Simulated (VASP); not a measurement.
Write the native input for VASP 6.6.1 that does the following.

| Item | Value |
| --- | --- |
| Task | single point |
| Functional | r2SCAN |
| Potentials or basis | VASP PAW PBE potentials, release 64 (Hf_pv, C) |
| Cutoff | 660 eV |
| k mesh | 11 × 11 × 11 |
| Occupations | fermi-dirac, width 0.1 eV |
| Spin | no spin polarisation |
| Dipole correction | no |
| Further INCAR settings | ALGO = Normal; EDIFF = 1e-06; NBANDS = 14 |

HfC:

```xyz
2
Lattice="0.0000 2.3250 2.3250 2.3250 0.0000 2.3250 2.3250 2.3250 0.0000" Properties=species:S:1:pos:R:3 pbc="T T T"
Hf    2.3250    2.3250    2.3250
C     0.0000    0.0000    0.0000
```

These files were run (other wordings do the same):

POSCAR

```
HfC
1.0
    0.0000000000      2.3250000000      2.3250000000
    2.3250000000      0.0000000000      2.3250000000
    2.3250000000      2.3250000000      0.0000000000
Hf C
1 1
Direct
    0.5000000000      0.5000000000      0.5000000000
    0.0000000000      0.0000000000      0.0000000000
```

INCAR.step1

```
SYSTEM = HfC
PREC     = Accurate       ! precision mode
ENCUT    = 660            ! plane-wave cutoff, eV
ISMEAR   = -1             ! smearing method
SIGMA    = 0.1            ! smearing width, eV
LREAL    = .FALSE.        ! projectors in reciprocal space
LASPH    = .TRUE.         ! aspherical terms in the spheres
NELM     = 120            ! most SCF steps
NBANDS   = 14             ! bands
GGA      = PE             ! functional
ALGO     = Normal         ! electronic algorithm
EDIFF    = 1E-5           ! SCF threshold, eV
LWAVE    = .TRUE.         ! write WAVECAR
LCHARG   = .FALSE.        ! write CHGCAR
GGA_COMPAT= .FALSE.
```

INCAR.step2

```
SYSTEM = HfC
PREC     = Accurate       ! precision mode
ENCUT    = 660            ! plane-wave cutoff, eV
EDIFF    = 1E-6           ! SCF threshold, eV
ISMEAR   = -1             ! smearing method
SIGMA    = 0.1            ! smearing width, eV
LREAL    = .FALSE.        ! projectors in reciprocal space
LASPH    = .TRUE.         ! aspherical terms in the spheres
NELM     = 120            ! most SCF steps
ALGO     = Normal         ! electronic algorithm
ISIF     = 2              ! what is computed and relaxed
LWAVE    = .FALSE.        ! write WAVECAR
LCHARG   = .FALSE.        ! write CHGCAR
METAGGA  = R2SCAN         ! meta-GGA
LMIXTAU  = .TRUE.       
NBANDS   = 14             ! bands
ISTART   = 1            
GGA_COMPAT= .FALSE.
```

KPOINTS

```
Automatic mesh
0
G
  11 11 11
  0 0 0
```

Potentials or basis: VASP PAW PBE potentials, release 64 (Hf_pv, C).

The run is started by

```bash
$ cat potpaw_PBE.64/Hf_pv/POTCAR potpaw_PBE.64/C/POTCAR > POTCAR
$ cp INCAR.step1 INCAR
$ mpirun -np 1 vasp_std > vasp.out
$ cp INCAR.step2 INCAR
$ mpirun -np 1 vasp_std > vasp.out
```

Results of the run:

| Item | Value |
| --- | --- |
| Pressure | -2.6 GPa |
| Band gap on the k mesh | zero (bands 7 and 8 overlap by 1.48 eV) |

Caveat: the PAW data sets were made with another functional, which shifts forces and pressure a little; spin-orbit coupling is left out, which moves the levels of the heavy elements.

Run time: 2.6 min on 1 thread of Intel(R) Xeon(R) Processor (Emerald Rapids) (shared host), peak memory 0.19 GiB.
